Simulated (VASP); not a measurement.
Ir, 1 atom in the cell. It takes space group Fm-3m (No. 225, cubic). The conventional cell has a = 3.693 Å, b = 3.693 Å, c = 3.693 Å, α = 90.00°, β = 90.00°, γ = 90.00°. Ir (site symmetry m-3m) has 12 Ir at 2.61 Å within 3.4 Å. 

- Program: VASP 6.6.1
- Task: single point
- Functional: LDA
- Potentials or basis: VASP PAW LDA potentials, release 64 (Ir)
- Cutoff: 500 eV
- k mesh: 18 × 18 × 18
- Occupations: gaussian, width 0.1 eV
- Spin: no spin polarisation
- Dipole correction: no
- Further INCAR settings: ALGO = Normal; EDIFF = 1e-06; NBANDS = 10

Potentials or basis: VASP PAW LDA potentials, release 64 (Ir).

Launch:

```bash
$ cat potpaw_LDA.64/Ir/POTCAR > POTCAR
$ mpirun -np 1 vasp_std > vasp.out
```

Hardware: 1 thread of Intel Xeon 8481C, with other jobs on the host.

Question: How long does it take, and how much memory?

Answer: It took 19 s on 1 thread of Intel Xeon 8481C (shared host), peak memory 0.14 GiB. Counts: scf iterations 10, k points 195.
